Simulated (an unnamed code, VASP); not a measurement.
**One calculation of Be, two programs**

```
Be
1.0
     2.43916    0.00000    0.00000
    -1.21958    2.11237    0.00000
     0.00000    0.00000    6.64323
Be
4
Direct
  0.00000 0.00000 0.25000
  0.00000 0.00000 0.75000
  0.33333 0.66667 0.75000
  0.66667 0.33333 0.25000
```

Alike in both runs: task relaxation of cell and atoms; functional r2SCAN; k mesh 9 × 9 × 4; occupations gaussian, width 0.1 eV; no spin polarisation.

|  | VASP | unnamed code |
| --- | --- | --- |
| version | VASP 6.6.1 | unnamed code |
| potentials or method | VASP PAW PBE potentials, release 64 (Be), cutoff 600 eV | scalar-relativistic, plane waves, PAW |
| valence electrons in the cell | 8 | 8 |

|  | VASP | unnamed code | unnamed code less VASP |
| --- | --- | --- | --- |
| gap on the k mesh at the Fermi level, each at its own relaxed structure (eV) | none | none | - |
| relaxed volume (Å³/atom) | 10.45 | 10.41 | -0.041 |
| relaxed length of the cell vector where the two differ most in proportion (Å) | 3.660 | 3.655 | -0.0050 |

VASP's potentials were made for PBE, not for r2SCAN. A gap of «none» marks a metal or a gap that the smearing closes.

Noted on VASP's run: the volume moved by over 15 %.
